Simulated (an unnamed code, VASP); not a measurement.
## Two plane-wave programs on CoO

The input INCAR:

```
PREC = Accurate ; ENCUT = 700
EDIFF = 1E-7 ; ISMEAR = -1
SIGMA = 0.05 ; LREAL = F
LASPH = T ; NELM = 200
ALGO = Normal ; ISIF = 3
LWAVE = F ; LCHARG = F
ISPIN = 2 ; MAGMOM = 2 0
LORBIT = 11 ; LMAXMIX = 4
GGA = PS ; IBRION = 2
NSW = 60 ; EDIFFG = -0.01
GGA_COMPAT = F ; NELMIN = 4
```

File KPOINTS:

```
regular mesh
0
Gamma
  11 11 11
```

File POSCAR:

```
CoO
1.0
    0.0000000000      2.1315000000      2.1315000000
    2.1315000000      0.0000000000      2.1315000000
    2.1315000000      2.1315000000      0.0000000000
Co O
1 1
Direct
    0.0000000000      0.0000000000      0.0000000000
    0.5000000000      0.5000000000      0.5000000000
```

File input.yaml:

```yaml
crystal:
  lattice:
    - [0.0, 2.1315, 2.1315]
    - [2.1315, 0.0, 2.1315]
    - [2.1315, 2.1315, 0.0]
  atoms:
    - { symbol: Co, position: [0.0, 0.0, 0.0], spin: 2.0 }
    - { symbol: O, position: [0.5, 0.5, 0.5] }
hamiltonian:
  xc: pbesol
  pseudopotentials: { kind: paw }
magnetization:
  spin_polarized: true
kpoints:
  mp_grid: { grid: [11, 11, 11] }
scf:
  occupations: { method: fermi_dirac, width: 0.05 }
output:
  forces: true
  stress: true
relax:
  f_tol: 0.01
  max_steps: 40
  cell: { stress_tol: 0.05 }
```

Alike in both runs: task relaxation of cell and atoms; functional PBEsol; k mesh 11 × 11 × 11; occupations fermi-dirac, width 0.05 eV; collinear spin.

```csv
,VASP,unnamed code
version,VASP 6.6.1,unnamed code
potentials or method,"VASP PAW PBE potentials, release 64 (Co_sv, O)",unnamed-code PAW
plane-wave cutoff (eV),700,420
valence electrons in the cell,23,23
```

|  | VASP | unnamed code | unnamed code less VASP |
| --- | --- | --- | --- |
| net moment per atom (μB) | 1.39 | 1.40 | +0.010 |
| size of the moment on the site where the two differ most (μB) | 2.41 | 2.38 | -0.030 |
| relaxed volume (Å³/atom) | 9.04 | 9.08 | +0.036 |
| relaxed length of the cell vector where the two differ most in proportion (Å) | 2.946 | 2.950 | +0.0039 |

VASP's potentials were made for PBE, not for PBEsol. Site moments also hang on the region over which each program counts them.

Noted on the unnamed code's run: the plane-wave basis is chosen anew once the cell has moved, so the energies of steps on either side of that aren't comparable.

Run times:

- unnamed code: 8.6 s of wall time on 2 threads of an Arm Neoverse V2, started by `dft run input.yaml --threads 2 --pin off --max-ram 5632MiB --backend cpu --events-out ev --progress --plain --runs-dir out`.

Each time is that of a single run on a host shared with other jobs, which can slow it. The unnamed code's time covers its whole relaxation, of 7 steps. The unnamed code was a development build. These times show the scale of the cost.
